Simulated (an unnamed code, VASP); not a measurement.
# Two plane-wave programs on Os3Au

```xyz
4
Lattice="3.9136 0.0000 0.0000 0.0000 3.9136 0.0000 0.0000 0.0000 3.9136" Properties=species:S:1:pos:R:3 pbc="T T T"
Os    1.9568    0.0000    1.9568
Os    0.0000    1.9568    1.9568
Os    1.9568    1.9568    0.0000
Au    0.0000    0.0000    0.0000
```

Change from the starting cell: species swapped into the GdIn3 type (Pm-3m, No. 221).

Alike in both runs: functional PBE; k mesh 5 × 5 × 5; occupations gaussian, width 0.2 eV; no spin polarisation.

The unnamed code relaxed the structure, and its values are those at the end. VASP's run is a single point on that final structure, the one shown.

```csv
,VASP,unnamed code
version,VASP 6.6.1,unnamed code
potentials or method,"VASP PAW PBE potentials, release 64 (Os, Au)","scalar-relativistic, plane waves, PAW"
plane-wave cutoff (eV),600,420
valence electrons in the cell,35,67
```

The unnamed code gave:

* gap on the k mesh at the Fermi level (eV): none
* pressure (GPa): 0.2

Problem. What did VASP give for the same quantities?

Solution. gap on the k mesh at the Fermi level (eV): none; pressure (GPa): 0.1.

A gap of «none» marks a metal or a gap that the smearing closes. VASP's potentials hold 35 valence electrons a cell and the unnamed code's 67, so a difference there can come from the potentials and not from the codes.

Spin-orbit coupling is off throughout.

Run times:

|  | unnamed code | VASP |
| --- | --- | --- |
| wall time | 7.7 s | not given |
| run on | 1 thread | 1 core |
| processor | Arm Neoverse V2 | Intel Xeon 8259CL |
| launch command | `dft run input.yaml --threads 1 --pin off --max-ram 2560MiB --backend cpu --events-out ev --progress --plain --runs-dir out` | `mpirun -np 1 vasp_std > vasp.out` |

Each time is that of a single run on a host shared with other jobs, which can slow it. The unnamed code's time covers its whole relaxation, of 5 steps. The unnamed code was a development build.
